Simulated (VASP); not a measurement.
**Ca3As: single point with PBE**

Crystal: Ca3As.

```
CELL_PARAMETERS angstrom
4.62863 2.67234 3.40768
-4.62863 2.67234 3.40768
0.00000 -5.34469 3.40768
ATOMIC_POSITIONS crystal
Ca 0.33268 0.66732 0.00000
Ca 0.00000 0.33268 0.66732
Ca 0.66732 0.00000 0.33268
Ca 0.00000 0.66732 0.33268
Ca 0.33268 0.00000 0.66732
Ca 0.66732 0.33268 0.00000
As 0.79141 0.79141 0.79141
As 0.20859 0.20859 0.20859
```

The cell was generated, and may not be a known phase.

```yaml
Program: VASP 6.6.1
Task: single point
Functional: PBE
Potentials_or_basis: VASP PAW PBE potentials, release 64 (Ca_sv, As)
Cutoff: 500 eV
k_mesh: 3 × 3 × 3
Occupations: gaussian, width 0.2 eV
Spin: no spin polarisation
Dipole_correction: no
Further_INCAR_settings: ALGO = Normal; EDIFF = 1e-06; NBANDS = 45
```

```json
{
 "Pressure": "0.3 GPa",
 "Largest force": "0.075 eV/Å",
 "Band gap on the k mesh": "zero (bands 35 and 36 overlap by 0.16 eV)"
}
```

Forces on the atoms (eV/Å):
```
Ca   0.010  0.000  0.000
Ca  -0.005  0.008  0.000
Ca  -0.005 -0.008  0.000
Ca   0.005 -0.008  0.000
Ca   0.005  0.008  0.000
Ca  -0.010  0.000  0.000
As   0.000  0.000  0.075
As   0.000  0.000 -0.075
```

Stress tensor (GPa, compression positive):
```
 0.58  0.00  0.00
 0.00  0.58  0.00
 0.00  0.00 -0.14
```

Levels at points of the mesh, in eV from the Fermi level:
```
           k point  band 32  band 33  band 34  band 35  band 36  band 37  band 38  band 39
(0.00, 0.00, 0.00)    -2.35    -1.35    -0.42    -0.42     0.03     0.82     0.88     1.05
```

Wall time 54 s on 1 thread of Intel Xeon 8481C, on a shared host, peak memory 0.34 GiB.
